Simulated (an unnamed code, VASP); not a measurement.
Bi2TeO3 in VASP and in the unnamed code

```
Bi Te O
1.0
     3.51447    0.00000    0.00000
     0.00000    3.51447    0.00000
     0.00000    0.00000    8.71819
Bi Te O
2 1 3
Direct
  0.00000 0.50000 0.66588
  0.50000 0.00000 0.33412
  0.00000 0.00000 0.00000
  0.50000 0.50000 0.00000
  0.00000 0.50000 0.39976
  0.50000 0.00000 0.60024
```

Change from the starting cell: species swapped into the Zr2CuSb3 type (P-4m2, No. 115).

Alike in both runs: task relaxation of cell and atoms; functional PBE; k mesh 6 × 6 × 2; occupations gaussian, width 0.1 eV; no spin polarisation.

|  | VASP | unnamed code |
| --- | --- | --- |
| version | VASP 6.6.1 | unnamed code |
| potentials or method | VASP PAW PBE potentials, release 64 (Bi_d, Te, O) | scalar-relativistic, plane waves, PAW |
| plane-wave cutoff (eV) | 600 | 420 |
| valence electrons in the cell | 54 | 64 |

|  | VASP | unnamed code | unnamed code less VASP |
| --- | --- | --- | --- |
| gap on the k mesh at the Fermi level, each at its own relaxed structure (eV) | none | none | - |
| relaxed volume (Å³/atom) | 17.95 | 17.95 | 0.000 |
| relaxed length of the cell vector where the two differ most in proportion (Å) | 8.718 | 8.718 | 0.0000 |

A gap of «none» marks a metal or a gap that the smearing closes. VASP's potentials hold 54 valence electrons a cell and the unnamed code's 64, so a difference there can come from the potentials and not from the codes.

The k mesh is coarse, so the values compare programs but aren't converged. Spin-orbit coupling is off throughout. Noted on VASP's run: the relaxation stopped at its first step, so nothing moved.

How long it took:

|  | VASP | unnamed code |
| --- | --- | --- |
| wall time | not given | 14 s |
| run on | 1 core | 1 thread |
| processor | Intel Xeon Platinum 8259CL (Skylake/Cascade Lake) | Arm Neoverse V2 |
| launch command | `mpirun -np 1 vasp_std > vasp.out` | `dft run input.yaml --threads 1 --pin off --max-ram 2560MiB --backend cpu --events-out ev --progress --plain --runs-dir out` |

Each run was timed once on a host shared with other jobs, which can slow it. The unnamed code's time covers its whole relaxation, of 2 steps. The unnamed code was a development build. These times show the scale of the cost.
